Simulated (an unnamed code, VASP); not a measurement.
**One calculation of BeH2, two programs**

The input POSCAR:

```
BeH2
1.0
   -2.0195860877      2.0195860877      3.0355495803
    2.0195860877     -2.0195860877      3.0355495803
    2.0195860877      2.0195860877     -3.0355495803
Be H
2 4
Direct
    0.0000000000      0.0000000000      0.0000000000
    0.7500000000      0.2500000000      0.5000000000
    0.7088135335      0.1250000000      0.0838135335
    0.3750000000      0.2911864665      0.4161864665
    0.0411864665      0.6250000000      0.9161864665
    0.8750000000      0.9588135335      0.5838135335
```

File INCAR.step1:

```
SYSTEM = BeH2
ALGO = Normal
EDIFF = 1E-5
ENCUT = 520
GGA = PE
ISIF = 2
ISMEAR = 0
LASPH = .True.
LCHARG = .False.
LREAL = .False.
LWAVE = .True.
NBANDS = 13
NELM = 80
PREC = Accurate
SIGMA = 0.02
```

Contents of INCAR.step2:

```
SYSTEM = BeH2
ALGO = Normal
EDIFF = 1E-6
ENCUT = 520
GGA = PE
HFSCREEN = 0.2079
ISIF = 2
ISMEAR = 0
ISTART = 1
LASPH = .True.
LCHARG = .False.
LHFCALC = .True.
LREAL = .False.
LWAVE = .False.
NBANDS = 13
NELM = 80
PREC = Accurate
PRECFOCK = Fast
SIGMA = 0.02
```

KPOINTS

```
k-points
0
Gamma
  6 6 6
  0 0 0
```

Input for the unnamed code:

```yaml
crystal:
  lattice:
    - [-2.0195860877, 2.0195860877, 3.0355495803]
    - [2.0195860877, -2.0195860877, 3.0355495803]
    - [2.0195860877, 2.0195860877, -3.0355495803]
  atoms:
    - { symbol: Be, position: [0.0, 0.0, 0.0] }
    - { symbol: Be, position: [0.75, 0.25, 0.5] }
    - { symbol: H, position: [0.7088135335, 0.125, 0.0838135335] }
    - { symbol: H, position: [0.375, 0.2911864665, 0.4161864665] }
    - { symbol: H, position: [0.0411864665, 0.625, 0.9161864665] }
    - { symbol: H, position: [0.875, 0.9588135335, 0.5838135335] }
basis:
  ecutwfc: 420
kpoints:
  mp_grid: { grid: [6, 6, 6] }
  band_path:
    path:
      - [[0.0, 0.0, 0.0], [0.0, 0.0, 0.5], [0.25, 0.25, 0.25], [0.0, 0.5, 0.0], [0.0, 0.0, 0.0], [0.5, 0.5, -0.5], [0.36065985, 0.63934015, -0.36065985]]
      - [[-0.36065985, 0.36065985, 0.36065985], [0.0, 0.0, 0.0]]
      - [[0.0, 0.0, 0.5], [-0.22131971, 0.22131971, 0.5]]
      - [[0.5, 0.5, -0.22131971], [0.5, 0.5, -0.5]]
    npoints: 4
hamiltonian:
  xc: hse06
scf:
  occupations: { method: gaussian, width: 0.02 }
output:
  forces: true
  stress: true
  eigenvalues: true
  populations: true
  dos: { projected: true, de: 0.02 }
  bader: false
  write_density: true
  write_potential: true
  elf: true
  volumetric_format: npy
```

Alike in both runs: task single point; functional HSE06; k mesh 6 × 6 × 6; occupations gaussian, width 0.02 eV; no spin polarisation.

|  | VASP | unnamed code |
| --- | --- | --- |
| version | VASP 6.6.1 | unnamed code |
| potentials or method | VASP PAW PBE potentials, release 64 (Be, H), cutoff 520 eV | scalar-relativistic, plane waves, PAW |
| valence electrons in the cell | 8 | 8 |

```tsv
	VASP	unnamed code	unnamed code less VASP
gap on the k mesh at the Fermi level (eV)	5.95	5.96	+0.011
least direct gap on the mesh (eV)	7.08	7.10	+0.012
pressure (GPa)	-0.8	-0.7	+0.09
traceless stress, the component that is largest in VASP (GPa)	0.13	0.14	+0.007
rms of the force components (eV/Å)	0.014	0.017	+0.0026
```

Atom by atom the forces differ by 0.003 eV/Å (rms over components). With one functional, cell and mesh, what is left measures potentials, basis and numerics. The unnamed code's warnings: stress exchange threshold loose, stress scf threshold loose.

Run times:

|  | unnamed code | VASP |
| --- | --- | --- |
| wall time | 6.3 min | not given |
| run on | 1 thread | 1 core |
| processor | Arm Neoverse V1 | Intel Xeon Platinum 8259CL (Skylake/Cascade Lake) |
| launch command | `dft run input.yaml --threads 1 --pin off --max-ram 2560MiB --backend cpu --events-out ev --progress --plain --runs-dir out` | `mpirun -np 1 vasp_std > vasp.out` |

Each time is that of a single run on a shared host, so it is rough. A run may also have computed things that aren't shown. The unnamed code was a development build. These times show the scale of the cost.
